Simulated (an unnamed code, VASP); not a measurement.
HgS: VASP beside the unnamed code

Contents of INCAR:

```
ALGO     = Normal         # electronic algorithm
EDIFF    = 1E-7           # SCF threshold, eV
EDIFFG   = -0.005         # ionic threshold
ENCUT    = 550            # plane-wave cutoff, eV
GGA      = PS             # functional
GGA_COMPAT= False        
IBRION   = 2              # ionic algorithm
ISIF     = 3              # what is computed and relaxed
ISMEAR   = 0              # smearing method
LASPH    = True           # aspherical terms in the spheres
LCHARG   = False          # write CHGCAR
LREAL    = False          # projectors in reciprocal space
LWAVE    = False          # write WAVECAR
NELM     = 120            # most SCF steps
NELMIN   = 4            
NSW      = 100            # ionic steps
PREC     = Accurate       # precision mode
SIGMA    = 0.02           # smearing width, eV
```

File KPOINTS:

```
k-points
0
Gamma
  9 9 4
```

File POSCAR:

```
HgS
1.0
    4.1450020357      0.0000000000      0.0000000000
   -2.0725010179      3.5896770617      0.0000000000
    0.0000000000      0.0000000000      9.4960000000
Hg S
3 3
Direct
    0.7198000000      0.0000000000      0.6666666667
    0.0000000000      0.7198000000      0.3333333333
    0.2802000000      0.2802000000      0.0000000000
    0.4889000000      0.0000000000      0.1666666667
    0.0000000000      0.4889000000      0.8333333333
    0.5111000000      0.5111000000      0.5000000000
```

Input for the unnamed code:

```yaml
crystal:
  lattice:
    - [4.1450020357, 0.0, 0.0]
    - [-2.0725010179, 3.5896770617, 0.0]
    - [0.0, 0.0, 9.496]
  atoms:
    - { symbol: Hg, position: [0.7198, 0.0, 0.6666666667] }
    - { symbol: Hg, position: [0.0, 0.7198, 0.3333333333] }
    - { symbol: Hg, position: [0.2802, 0.2802, 0.0] }
    - { symbol: S, position: [0.4889, 0.0, 0.1666666667] }
    - { symbol: S, position: [0.0, 0.4889, 0.8333333333] }
    - { symbol: S, position: [0.5111, 0.5111, 0.5] }
basis:
  ecutwfc: 420
kpoints:
  mp_grid: { grid: [9, 9, 4] }
hamiltonian:
  xc: pbesol
scf:
  occupations: { method: gaussian, width: 0.02 }
output:
  forces: true
  stress: true
  eigenvalues: true
relax:
  adjacent_minimum: "off"
  f_tol: 0.005
  max_steps: 80
  cell: { stress_tol: 0.05 }
```

Alike in both runs: task relaxation of cell and atoms; functional PBEsol; k mesh 9 × 9 × 4; occupations gaussian, width 0.02 eV; no spin polarisation.

```csv
,VASP,unnamed code
version,VASP 6.6.1,unnamed code
potentials or method,"VASP PAW PBE potentials, release 64 (Hg_sv_GW, S)","scalar-relativistic, plane waves, PAW"
plane-wave cutoff (eV),550,420
valence electrons in the cell,78,78
```

VASP gave:

| Item | Value |
| --- | --- |
| gap on the k mesh at the Fermi level, each at its own relaxed structure (eV) | 1.28 |
| relaxed volume (Å³/atom) | 23.25 |
| relaxed length of the cell vector where the two differ most in proportion (Å) | 9.405 |

Problem. Estimate the unnamed code's values.

Solution. gap on the k mesh at the Fermi level, each at its own relaxed structure (eV): 1.23; relaxed volume (Å³/atom): 23.26; relaxed length of the cell vector where the two differ most in proportion (Å): 9.408.

VASP's potentials were made for PBE, not for PBEsol.

Neither program's run includes spin-orbit coupling.

Time and hardware:

|  | VASP | unnamed code |
| --- | --- | --- |
| wall time | not given | 133 s |
| run on | 1 core | 1 thread |
| processor | Intel Xeon Platinum 8559C (Emerald Rapids) | not recorded |
| launch command | `mpirun -np 1 vasp_std > vasp.out` | `dft run input.yaml --threads 1 --pin off --max-ram 3072MiB --backend cpu --events-out ev --progress --plain --runs-dir out` |

Each run was timed once on a shared host, so it is rough. The unnamed code's time covers its whole relaxation, of 6 steps. The unnamed code was a development build.
